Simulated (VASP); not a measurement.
CoSi2:

```xyz
3
Lattice="0.0000 2.6780 2.6780 2.6780 0.0000 2.6780 2.6780 2.6780 0.0000" Properties=species:S:1:pos:R:3 pbc="T T T"
Co    0.0000    0.0000    0.0000
Si    1.3390    1.3390    1.3390
Si    4.0170    4.0170    4.0170
```

| Quantity | Value |
| --- | --- |
| Program | VASP 6.6.1 |
| Task | relaxation of cell and atoms |
| Functional | r2SCAN |
| Potentials or basis | VASP PAW PBE potentials, release 64 (Co, Si) |
| Cutoff | 600 eV |
| k mesh | 14 × 14 × 14 |
| Occupations | gaussian, width 0.1 eV |
| Spin | no spin polarisation |

At the start: pressure -4.5 GPa; volume 12.80 Å³/atom.

Task: How do energy, volume and symmetry change on relaxing?

Result: Over 3 steps the energy falls by 4.3 meV/atom and the volume is 12.50 Å³/atom (-2.3 %); space group Fm-3m (No. 225, to 0.1 Å) before and after.

Step by step:
| step | energy change (eV) | largest force (eV/Å) | pressure (GPa) | volume (Å³) |
| --- | --- | --- | --- | --- |
| 1 | 0.0000 | 0.0000 | -4.45 | 38.41 |
| 2 | 0.0060 | 0.0000 | 5.97 | 36.47 |
| 3 | -0.0129 | 0.0000 | -0.02 | 37.51 |

Final structure:
```cif
data_structure
_symmetry_space_group_name_H-M 'P 1'
_symmetry_Int_Tables_number 1
_cell_length_a 3.7575
_cell_length_b 3.7575
_cell_length_c 3.7575
_cell_angle_alpha 60.000
_cell_angle_beta 60.000
_cell_angle_gamma 60.000
_cell_volume 37.51
loop_
_atom_site_label
_atom_site_type_symbol
_atom_site_fract_x
_atom_site_fract_y
_atom_site_fract_z
_atom_site_occupancy
Co1 Co 0.00000 0.00000 0.00000 1
Si1 Si 0.25000 0.25000 0.25000 1
Si2 Si 0.75000 0.75000 0.75000 1
```

Caveat: the PAW data sets were made with another functional, which shifts forces and pressure a little; the run has no spin polarisation.

Run time: the r2SCAN cell relaxation behind this (3 atoms in its input) took 7.6 min of wall time on one MPI rank of Intel Xeon 6975P-C (Granite Rapids). Launch command: `mpirun -np 1 vasp_std > vasp.out`. The host was shared, so the time is rough.
